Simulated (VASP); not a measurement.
A run of VASP 6.6.1 is set up as follows.

Contents of INCAR:

```
PREC = Accurate ; ENCUT = 400
EDIFF = 1E-6 ; ISMEAR = -1
SIGMA = 0.05 ; LREAL = F
LASPH = T ; NELM = 120
ALGO = Normal ; ISIF = 2
LWAVE = F ; LCHARG = F
GGA = PS ; NBANDS = 62
GGA_COMPAT = F ; NELMDL = -8
```

KPOINTS

```
regular mesh
0
Gamma
  2 2 1
```

The input POSCAR:

```
Si16H4Cl3
1.0
    7.6791800000      0.0000000000      0.0000000000
    3.8395900000      6.6503650000      0.0000000000
    0.0000000000      0.0000000000     19.5787650000
H Si Cl
4 16 3
Direct
    0.1666668792      0.1666675438      0.0510757446
    0.6666681814      0.1666675438      0.0510757446
    0.1666662146      0.6666701752      0.0510757446
    0.6666675168      0.6666701752      0.0510757446
    0.1666668792      0.1666675438      0.1276893614
    0.6666681814      0.1666675438      0.1276893614
    0.1666662146      0.6666701752      0.1276893614
    0.6666675168      0.6666701752      0.1276893614
   -0.1782123289      0.3376205667      0.1666856924
    0.3367187850      0.3313051239      0.1590856216
   -0.1651828355      0.8270072395      0.1673752149
    0.3353103126      0.8337587486      0.1692599099
   -0.1641903019      0.3156969580      0.2892368339
    0.3368760925      0.3325531757      0.2869026724
   -0.1761314986      0.8242404740      0.2880569842
    0.3531457951      0.8336384544      0.2886750007
   -0.0054069295     -0.0143450773      0.3248928112
    0.4923157003      0.0229761825      0.3328810576
    0.0033470130      0.4838531419      0.3269664864
    0.4937196926      0.5127989216      0.3232328495
    0.5096278606      0.0538015583      0.4317177309
    0.0184311155      0.4761092060      0.4275703805
    0.5358046477      0.5097314208      0.4316309022
```

Potentials or basis: VASP PAW PBE potentials, release 64 (H, Si, Cl).

The run is started by

```bash
$ cat potpaw_PBE.64/H/POTCAR potpaw_PBE.64/Si/POTCAR potpaw_PBE.64/Cl/POTCAR > POTCAR
$ mpirun -np 1 vasp_std > vasp.out
```

Question: What does it give for the band gap on the k mesh?

Answer: Zero (an odd number of electrons rules out a gap without spin polarisation).

Question: What does it give for the largest force?

Answer: 2.507 eV/Å.

Forces in eV/Å, atoms in the order of the input:
```
H   -0.049 -0.108 -0.140
H    0.076 -0.082 -0.150
H    0.048  0.157 -0.114
H   -0.038 -0.017 -0.191
Si  -0.690  0.037  0.241
Si   0.143 -0.699 -0.125
Si   0.195  0.171  0.310
Si  -0.221  0.097 -0.090
Si   0.983 -0.381  0.401
Si  -0.294  0.160  1.549
Si   0.005  0.455  0.101
Si   0.048  0.136 -0.355
Si  -0.222  0.463 -0.531
Si  -0.257  1.141 -1.306
Si   0.124 -0.053  0.112
Si  -1.355  1.391  0.271
Si   0.925 -0.484 -0.305
Si   0.254 -1.440 -2.036
Si  -0.138  0.308 -2.011
Si   0.657 -1.384  1.036
Cl   0.075 -0.065  1.975
Cl   0.086  0.050  1.994
Cl  -0.356  0.147 -0.637
```

Caveat: the k points lie up to 0.47 Å⁻¹ apart, too coarse for converged energies and pressures of a metal; the atoms stand as in a frame of molecular dynamics; there is no dipole correction, which matters where the two faces differ; the PAW data sets were made with another functional, which shifts forces and pressure a little; an odd number of electrons without spin polarisation forces a metal; a magnetic or distorted state may lie lower.

Time and hardware: the PBEsol single point behind this (23 atoms in its input) took 10 min of wall time on one MPI rank of Intel Xeon (Emerald Rapids). The host was shared with other jobs.
